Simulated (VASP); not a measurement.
# Cr2Si2As (I4/mmm) in VASP: single point with PBE

Aim: the single point of Cr2Si2As with PBE.

All numbers are computed with VASP 6.6.1; they aren't measurements. Logs are shortened: lines on timing, memory, paths and dates and some standing lists are left out, and cuts for length are marked.

### 1 The cell of the first run

The structure is tetragonal, space group I4/mmm (No. 139). Conventional cell: a = 3.866 Å, b = 3.866 Å, c = 10.533 Å, α = 90.00°, β = 90.00°, γ = 90.00°. Si (site symmetry 4mm) has 1 Si at 2.40 Å and 4 Cr at 2.41 Å and 4 As at 2.99 Å within 3.2 Å. As (site symmetry 4/mmm) has 8 Si at 2.99 Å and 8 Cr at 3.27 Å and 4 As at 3.87 Å within 3.9 Å. Within 3.3 Å of Cr (site symmetry -4m2) lie 4 Si at 2.41 Å and 4 Cr at 2.73 Å and 4 As at 3.27 Å.

### 2 Single point, PBE

POSCAR reads:

```
Cr2Si2As
1.0
    0.0000000000      3.8664240000      0.0000000000
    3.8664240000      0.0000000000      0.0000000000
    1.9332120000      1.9332120000     -5.2664200000
Si As Cr
2 1 2
Direct
    0.3861000000      0.3861000000      0.2278000000
    0.6139000000      0.6139000000      0.7722000000
    0.0000000000      0.0000000000      0.0000000000
    0.7500000000      0.2500000000      0.5000000000
    0.2500000000      0.7500000000      0.5000000000
```

INCAR.step1 reads:

```
ALGO = Normal
EDIFF = 1E-6
ENCUT = 520
GGA = PE
ISIF = 2
ISMEAR = -1
LASPH = T
LCHARG = T
LMAXMIX = 4
LREAL = F
LWAVE = F
NBANDS = 26
NELM = 80
PREC = Accurate
SIGMA = 0.03
```

KPOINTS.step1 reads:

```
k-points
0
Gamma
  9 9 9
```

INCAR.step2 reads:

```
ALGO = Normal
EDIFF = 1E-6
ENCUT = 520
GGA = PE
ICHARG = 11
ISIF = 2
ISMEAR = -5
LASPH = T
LCHARG = F
LMAXMIX = 4
LORBIT = 11
LREAL = F
LWAVE = F
NBANDS = 26
NEDOS = 2001
NELM = 80
PREC = Accurate
SIGMA = 0.03
```

KPOINTS.step2 reads:

```
k-points
0
Gamma
  14 14 14
```

Potentials or basis: VASP PAW PBE potentials, release 64 (Si, As, Cr_pv).

Run with:

```bash
> cat potpaw_PBE.64/Si/POTCAR potpaw_PBE.64/As/POTCAR potpaw_PBE.64/Cr_pv/POTCAR > POTCAR
> cp INCAR.step1 INCAR
> cp KPOINTS.step1 KPOINTS
> mpirun -np 1 vasp_std > vasp.out
> cp INCAR.step2 INCAR
> cp KPOINTS.step2 KPOINTS
> mpirun -np 1 vasp_std > vasp.out
```

OUTCAR:

```text
EDIFF = 1E-6
   ENCUT = 520
   GGA = PE
   ICHARG = 11
   ISIF = 2
   ISMEAR = -5
   LASPH = T
   LORBIT = 11
   LREAL = F
   NELM = 80
   PREC = Accurate

 ion  position               nearest neighbor table
   1  0.386  0.386  0.228-   2 2.40   4 2.41   5 2.41   5 2.41   4 2.41   3 2.99   3 2.99   3 2.99
                             3 2.99
   2  0.614  0.614  0.772-   1 2.40   4 2.41   5 2.41   4 2.41   5 2.41   3 2.99   3 2.99   3 2.99
                             3 2.99
   3  0.000  0.000  0.000-   2 2.99   2 2.99   2 2.99   1 2.99   2 2.99   1 2.99   1 2.99   1 2.99

   4  0.750  0.250  0.500-   1 2.41   2 2.41   1 2.41   2 2.41   5 2.73   5 2.73   5 2.73   5 2.73

   5  0.250  0.750  0.500-   1 2.41   2 2.41   1 2.41   2 2.41   4 2.73   4 2.73   4 2.73   4 2.73

  LATTYP: Found a body centered tetragonal cell.
 ALAT       =     3.8664240000
 C/A-ratio  =     2.7241813107

  Lattice vectors:

 A1 = (  -1.9332120000,   1.9332120000,   5.2664200000)
 A2 = (   1.9332120000,  -1.9332120000,   5.2664200000)
 A3 = (   1.9332120000,   1.9332120000,  -5.2664200000)

Analysis of symmetry for initial positions (statically):
=====================================================================
 Subroutine PRICEL returns:
 Original cell was already a primitive cell.

 Routine SETGRP: Setting up the symmetry group for a
 body centered tetragonal supercell.

 Subroutine GETGRP returns: Found 16 space group operations
 (whereof 16 operations were pure point group operations)
 out of a pool of 16 trial point group operations.

The static configuration has the point symmetry D_4h.

Analysis of symmetry for dynamics (positions and initial velocities):
=====================================================================
 Subroutine PRICEL returns:
 Original cell was already a primitive cell.

 Routine SETGRP: Setting up the symmetry group for a
 body centered tetragonal supercell.

 Subroutine GETGRP returns: Found 16 space group operations
 (whereof 16 operations were pure point group operations)
 out of a pool of 16 trial point group operations.

The dynamic configuration has the point symmetry D_4h.

 Subroutine INISYM returns: Found 16 space group operations
 (whereof 16 operations are pure point group operations),
 and found     1 'primitive' translations

----------------------------------------------------------------------------------------

                                     Primitive cell

  volume of cell :      78.7289

  direct lattice vectors                    reciprocal lattice vectors
     0.000000000  3.866424000  0.000000000     0.000000000  0.258636921  0.094941155
     3.866424000  0.000000000  0.000000000     0.258636921  0.000000000  0.094941155
     1.933212000  1.933212000 -5.266420000     0.000000000  0.000000000 -0.189882311

  length of vectors
     3.866424000  3.866424000  5.933784365     0.275512033  0.275512033  0.189882311

  position of ions in fractional coordinates (direct lattice)
     0.386100000  0.386100000  0.227800000
     0.613900000  0.613900000  0.772200000
     0.000000000  0.000000000  0.000000000
     0.750000000  0.250000000  0.500000000
     0.250000000  0.750000000  0.500000000

  ion indices of the primitive-cell ions
   primitive index   ion index
                 1           1
                 2           2
                 3           3
                 4           4
                 5           5

----------------------------------------------------------------------------------------

 KPOINTS: k-points

Automatic generation of k-mesh.
 Grid dimensions read from file:
 generate k-points for:   14   14   14

 Generating k-lattice:

  Cartesian coordinates                     Fractional coordinates (reciprocal lattice)
     0.000000000  0.018474066  0.006781511     0.071428571  0.000000000  0.000000000
     0.018474066  0.000000000  0.006781511     0.000000000  0.071428571  0.000000000
     0.000000000  0.000000000 -0.013563022     0.000000000  0.000000000  0.071428571

  Length of vectors
     0.019679431  0.019679431  0.013563022

  Shift w.r.t. Gamma in fractional coordinates (k-lattice)
     0.000000000  0.000000000  0.000000000

 TETIRR: Found   7833 inequivalent tetrahedra from    16464

 Subroutine IBZKPT returns following result:
 ===========================================

 Found    244 irreducible k-points:

 Following reciprocal coordinates:
            Coordinates               Weight
  0.000000  0.000000  0.000000      1.000000
  0.071429  0.000000 -0.000000      8.000000
  0.142857  0.000000  0.000000      8.000000
  0.214286  0.000000 -0.000000      8.000000
  0.285714  0.000000  0.000000      8.000000
  0.357143  0.000000  0.000000      8.000000
[... 16 lines left out ...]
  0.214286  0.142857  0.000000     16.000000
  0.285714  0.142857  0.000000     16.000000
 [... further k-points ...]
   k-points           NKPTS =    244   k-points in BZ     NKDIM =    244   number of bands    NBANDS=     26
   number of dos      NEDOS =   2001   number of ions     NIONS =      5
   total plane-waves  NPLWV =  43200
   dimension x,y,z NGX =    30 NGY =   30 NGZ =   48
   dimension x,y,z NGXF=    60 NGYF=   60 NGZF=   96
   ions per type =               2   1   2
   NGX,Y,Z   is equivalent  to a cutoff of  12.90, 12.90, 13.45 a.u.
   NGXF,Y,Z  is equivalent  to a cutoff of  25.80, 25.80, 26.90 a.u.
 SYSTEM =  unknown system
   PREC   = accura    normal or accurate (medium, high low for compatibility)
   ISTART =      0    job   : 0-new  1-cont  2-samecut
   ICHARG =     11    charge: 1-file 2-atom 10-const
   ISPIN  =      1    spin polarized calculation?
   LNONCOLLINEAR =      F non collinear calculations
   LSORBIT =      F    spin-orbit coupling
   LASPH  =      T    aspherical Exc in radial PAW
   ENCUT  =  520.0 eV  38.22 Ry    6.18 a.u.   7.19  7.19 11.03*2*pi/ulx,y,z
   NELM   =     80;   NELMIN=  2; NELMDL=  0     # of ELM steps
   EDIFF  = 0.1E-05   stopping-criterion for ELM
   LREAL  =      F    real-space projection
   EDIFFG = 0.1E-04   stopping-criterion for IOM
   NSW    =      0    number of steps for IOM
   IBRION =     -1    ionic relax: 0-MD 1-quasi-New 2-CG
   NFREE  =      0    steps in history (QN), initial steepest desc. (CG)
   ISIF   =      2    stress and relaxation
   ISYM   =      2    0-nonsym 1-usesym 2-fastsym
   POTIM  = 0.5000    time-step for ionic-motion
   TEBEG  =    0.0;   TEEND  =   0.0 temperature during run
   PSTRESS=    0.0 pullay stress
   NELECT =      37.0000    total number of electrons
   NUPDOWN=      -1.0000    fix difference up-down
   EMIN   =  10.00;   EMAX   =-10.00  energy-range for DOS
   EFERMI =   0.00;   METHOD = LEGACY
   ISMEAR =    -5;   SIGMA  =   0.03  broadening in eV -4-tet -1-fermi 0-gaus
   EFERMI_NEDOS =   21; number of points for ismear=-14 and -15
   IALGO  =     38    algorithm
   IMIX   =      4    mixing-type and parameters
     AMIX     =   0.40;   BMIX     =  1.00
     AMIX_MAG =   1.60;   BMIX_MAG =  1.00
  volume/ion in A,a.u.               =      15.75       106.26
  Fermi-wavevector in a.u.,A,eV,Ry     =   1.272811  2.405264 22.042089  1.620048
  Thomas-Fermi vector in A             =   2.405669
   LORBIT       =     11    0 simple, 1 ext, 2 COOP (PROOUT), +10 PAW based schemes
   GGA     = PE    functional components
   LHFCALC =     F    Hartree Fock is set to
   AEXX    =    0.0000 exact exchange contribution
   IVDW    =     0    specifies the selected vdW correction
   LEPSILON=     F    determine dielectric tensor
   LRPA    =     F    only Hartree local field effects (RPA)
 non-spin polarized calculation
 Fermi weights with tetrahedron method with Bloechl corrections
  energy-cutoff  :      520.00
  volume of cell :       78.73
 maximum number of plane-waves:      2156
 NGX is ok and might be reduce to    30

 number of electron      36.9999997 magnetization

 Free energy of the ion-electron system (eV)
  ---------------------------------------------------
  ext. energy  EPLUGINS =         0.00000000
  ---------------------------------------------------
  free energy    TOTEN  =       -32.22537093 eV

  energy without entropy =      -32.22537093  energy(sigma->0) =      -32.22537093

 E-fermi :   7.8936     XC(G=0): -11.3276

 val. band max:        7.9242900192   @ k =  -0.3571   0.0000   0.2143
 cond. band min:       7.8486990228   @ k =  -0.1429  -0.2857   0.1429
 fundamental gap:     -0.0755909964
 Fermi energy:         7.8935869945

 k-point     1 :       0.0000    0.0000    0.0000
  band No.  band energies     occupation
      1     -35.0404      2.00000
      2     -35.0404      2.00000
      3     -34.9406      2.00000
      4     -34.8851      2.00000
      5     -34.8221      2.00000
      6     -34.8221      2.00000
[... 18 lines left out ...]
     25      10.6775      0.00000
     26      10.6816      0.00000

 k-point     2 :       0.0714    0.0000   -0.0000
  band No.  band energies     occupation
      1     -35.0380      2.00000
      2     -35.0377      2.00000
      3     -34.9399      2.00000
      4     -34.8857      2.00000
      5     -34.8251      2.00000
      6     -34.8248      2.00000
[... 18 lines left out ...]
     25      10.8299      0.00000
[... 608 lines left out ...]
     25      10.6106      0.00000
     26      11.5833      0.00000

 k-point    24 :       0.2857    0.1429    0.0000
  band No.  band energies     occupation
      1     -35.0412      2.00000
      2     -34.9492      2.00000
      3     -34.9280      2.00000
      4     -34.9192      2.00000
      5     -34.8968      2.00000
      6     -34.8259      2.00000
[... 18 lines left out ...]
     25      10.6815      0.00000
     26      11.5568      0.00000

 [... further k-points ...]

------------------------ aborting loop because EDIFF is reached ----------------------------------------

  FORCE on cell =-STRESS in cart. coord.  units (eV):
  Direction    XX          YY          ZZ          XY          YZ          ZX
  --------------------------------------------------------------------------------------
  -------------------------------------------------------------------------------------
  Total       -3.1012497     -3.1012497     -3.4799415      0.0000000      0.0000000      0.0000000
  in kB      -63.1121347    -63.1121347    -70.8187199      0.0000000      0.0000000      0.0000000
  external PRESSURE =     -65.6809964 kB  Pullay stress =       0.0000000 kB

 VOLUME and BASIS-vectors are now :
 -----------------------------------------------------------------------------
  energy-cutoff  :      520.00
  volume of cell :       78.73
      direct lattice vectors                 reciprocal lattice vectors
     0.000000000  3.866424000  0.000000000     0.000000000  0.258636921  0.094941155
     3.866424000  0.000000000  0.000000000     0.258636921  0.000000000  0.094941155
     1.933212000  1.933212000 -5.266420000     0.000000000  0.000000000 -0.189882311

 POSITION                                       TOTAL-FORCE (eV/Angst)
 -----------------------------------------------------------------------------------
      1.93321      1.93321     -1.19969         0.000000     -0.000000      0.512377
      3.86642      3.86642     -4.06673         0.000000     -0.000000     -0.512377
      0.00000      0.00000      0.00000         0.000000     -0.000000      0.000000
      1.93321      3.86642     -2.63321         0.000000      0.000000      0.000000
      3.86642      1.93321     -2.63321        -0.000000      0.000000      0.000000
 -----------------------------------------------------------------------------------
    total drift:                                0.000000     -0.000000     -0.000000

  FREE ENERGIE OF THE ION-ELECTRON SYSTEM (eV)
  ---------------------------------------------------
  free  energy   TOTEN  =       -32.2253709269 eV

  energy  without entropy=      -32.2253709269  energy(sigma->0) =      -32.22537093

 total charge

# of ion       s       p       d       tot
------------------------------------------
    1        0.775   0.901   0.000   1.676
    2        0.775   0.901   0.000   1.676
    3        1.367   1.126   0.049   2.542
    4        0.348   6.283   4.216  10.847
    5        0.348   6.283   4.216  10.847
--------------------------------------------------
tot          3.613  15.493   8.481  27.587
```

It took 4.8 min on 1 thread of Intel Xeon Platinum 8488C (Sapphire Rapids), shared host; peak memory 0.55 GiB.

What came out:

* Valence electrons inside the program's atomic spheres: Si 1.68; As 2.54; Cr 10.85

Caveat: the run has no spin polarisation; tetrahedron occupations give inexact forces and stress in metals. Spin polarisation is off, so any magnetic state and its effect on volume and gap are missing.
